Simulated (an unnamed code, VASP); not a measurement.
# SnO in VASP and in the unnamed code

```
Sn O
1.0
     3.80538    0.00000    0.00000
     0.00000    3.80538    0.00000
     0.00000    0.00000    4.75319
Sn O
2 2
Direct
  0.00000 0.50000 0.24240
  0.50000 0.00000 0.75760
  0.00000 0.00000 0.00000
  0.50000 0.50000 0.00000
```

Alike in both runs: functional PBEsol; k mesh 12 × 12 × 10; occupations gaussian, width 0.1 eV; no spin polarisation.

The unnamed code relaxed the structure, and its values are those at the end. VASP's run is a single point on that final structure, the one shown.

|  | VASP | unnamed code |
| --- | --- | --- |
| version | VASP 6.6.1 | unnamed code |
| potentials or method | VASP PAW PBE potentials, release 64 (Sn_d, O) | scalar-relativistic, plane waves, PAW |
| plane-wave cutoff (eV) | 520 | 420 |
| valence electrons in the cell | 40 | 40 |

```tsv
	VASP	unnamed code	unnamed code less VASP
gap on the k mesh at the Fermi level (eV)	none	none	-
pressure (GPa)	0.2	0.0	-0.23
rms of the force components (eV/Å)	0.036	0.001	-0.0347
```

VASP's potentials were made for PBE, not for PBEsol. A gap of «none» marks a metal or a gap that the smearing closes.

Run times:

|  | VASP | unnamed code |
| --- | --- | --- |
| wall time | not given | 85 s |
| run on | 1 core | 1 thread |
| processor | AMD EPYC 7R13 | Intel Xeon Platinum 8488C (Sapphire Rapids) |
| launch command | `mpirun -np 1 vasp_std > vasp.out` | `dft run input.yaml --threads 1 --pin off --max-ram 3072MiB --backend cpu --events-out ev --progress --plain --runs-dir out` |

Each time is that of a single run on a shared host, so it is rough. The unnamed code's time covers its whole relaxation, of 8 steps. The unnamed code was a development build.
